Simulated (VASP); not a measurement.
Crystal: Cd.

```
Cd
1.0
     3.09307    0.00000    0.00000
    -1.54653    2.67868    0.00000
     0.00000    0.00000   10.43074
Cd
4
Direct
  0.00000 0.00000 0.00000
  0.33333 0.66667 0.25000
  0.00000 0.00000 0.50000
  0.66667 0.33333 0.75000
```

```yaml
Program: VASP 6.6.1
Task: relaxation of volume and atoms at fixed shape
Functional: LDA
Potentials_or_basis: VASP PAW LDA potentials, release 64 (Cd)
Cutoff: 500 eV
k_mesh: 8 × 8 × 3
Occupations: fermi-dirac, width 0.1 eV
Spin: no spin polarisation
```

At the start: pressure -4.5 GPa; volume 21.61 Å³/atom.

Problem. How do energy, volume and symmetry change on relaxing?

Solution. Over 3 steps the energy falls by 25.4 meV/atom and the volume is 19.95 Å³/atom (-7.7 %); space group P6_3/mmc (No. 194, to 0.1 Å) before and after.

Step by step:
```
step  energy change (eV)  largest force (eV/Å)  pressure (GPa)  volume (Å³)
   1              0.0000                0.0000           -4.50        86.42
   2             -0.0999                0.0000            0.70        79.06
   3             -0.1015                0.0000            0.00        79.81
```

Final structure:
```yaml
crystal:
  lattice:
    - [3.01204, 0.00000, 0.00000]
    - [-1.50602, 2.60850, 0.00000]
    - [0.00000, 0.00000, 10.15749]
  atoms:
    - { symbol: Cd, position: [0.00000, 0.00000, 0.00000] }
    - { symbol: Cd, position: [0.33333, 0.66667, 0.25000] }
    - { symbol: Cd, position: [0.00000, 0.00000, 0.50000] }
    - { symbol: Cd, position: [0.66667, 0.33333, 0.75000] }
```

Timing: the LDA cell relaxation behind this (4 atoms in its input) took 2.5 min on one MPI rank of AMD EPYC 7R13. Launch command: `mpirun -np 1 vasp_std > vasp.out`. The host was shared, so the time is rough.
